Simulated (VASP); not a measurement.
Wanted: the native input for a VASP 6.6.1 run.

| Item | Value |
| --- | --- |
| Task | single point |
| Functional | HSE06 |
| Potentials or basis | VASP PAW PBE potentials, release 64 (Pb_d, S) |
| Cutoff | 520 eV |
| k mesh | 2 × 4 × 4 |
| Occupations | gaussian, width 0.01 eV |
| Spin | no spin polarisation |
| Dipole correction | no |
| Grid for exact exchange (PRECFOCK) | Normal |
| Further INCAR settings | ALGO = Normal; EDIFF = 1e-06; NBANDS = 28 |
| Share of exact exchange | 0.25 |
| Screening parameter | 0.2079 1/Å |

The system is PbS.

```
Pb S
1.0
     5.95559    0.00000    0.00000
     0.00000    2.96854    2.96854
     0.00000   -2.96854    2.96854
Pb S
2 2
Direct
  0.74989 0.26052 0.76052
  0.25011 0.76052 0.26052
  0.74966 0.76048 0.26048
  0.25034 0.26048 0.76048
```

These files were run (other wordings do the same):

POSCAR

```
PbS
1.0
    5.9555924852      0.0000000000      0.0000000000
    0.0000000000      2.9685438529      2.9685438774
    0.0000000000     -2.9685438529      2.9685438774
Pb S
2 2
Direct
    0.7498944813      0.2605185293      0.7605185293
    0.2501055187      0.7605185293      0.2605185293
    0.7496621016      0.7604814707      0.2604814707
    0.2503378984      0.2604814707      0.7604814707
```

INCAR.step1

```
ALGO     = Normal         # electronic algorithm
EDIFF    = 1E-5           # SCF threshold, eV
ENCUT    = 520            # plane-wave cutoff, eV
GGA      = PE             # functional
ISIF     = 2              # what is computed and relaxed
ISMEAR   = 0              # smearing method
LASPH    = True           # aspherical terms in the spheres
LCHARG   = False          # write CHGCAR
LREAL    = False          # projectors in reciprocal space
LWAVE    = True           # write WAVECAR
NBANDS   = 28             # bands
NELM     = 60             # most SCF steps
PREC     = Accurate       # precision mode
SIGMA    = 0.01           # smearing width, eV
```

INCAR.step2

```
ALGO     = Normal         # electronic algorithm
EDIFF    = 1E-6           # SCF threshold, eV
ENCUT    = 520            # plane-wave cutoff, eV
GGA      = PE             # functional
HFSCREEN = 0.2079         # screening, 1/A
ISIF     = 2              # what is computed and relaxed
ISMEAR   = 0              # smearing method
ISTART   = 1            
LASPH    = True           # aspherical terms in the spheres
LCHARG   = False          # write CHGCAR
LHFCALC  = True           # exact exchange
LREAL    = False          # projectors in reciprocal space
LWAVE    = False          # write WAVECAR
NBANDS   = 28             # bands
NELM     = 60             # most SCF steps
PREC     = Accurate       # precision mode
PRECFOCK = Normal       
SIGMA    = 0.01           # smearing width, eV
```

KPOINTS

```
k-points
0
Gamma
  2 4 4
```

Potentials or basis: VASP PAW PBE potentials, release 64 (Pb_d, S).

The run is started by

```console
$ cat potpaw_PBE.64/Pb_d/POTCAR potpaw_PBE.64/S/POTCAR > POTCAR
$ cp INCAR.step1 INCAR
$ mpirun -np 1 vasp_std > vasp.out
$ cp INCAR.step2 INCAR
$ mpirun -np 1 vasp_std > vasp.out
```

Results of the run:

```json
{
  "Pressure": "1.7 GPa",
  "Largest force": "0.003 eV/Å",
  "Band gap on the k mesh": "0.84 eV"
}
```

Caveat: the k points lie up to 0.53 Å⁻¹ apart; the PAW data sets were made with another functional, which shifts forces and pressure a little; spin-orbit coupling is left out, which moves the levels of the heavy elements.

It took 29 min on 1 thread of AMD EPYC 7R13 Processor (Zen 3), on a shared host, peak memory 0.33 GiB.
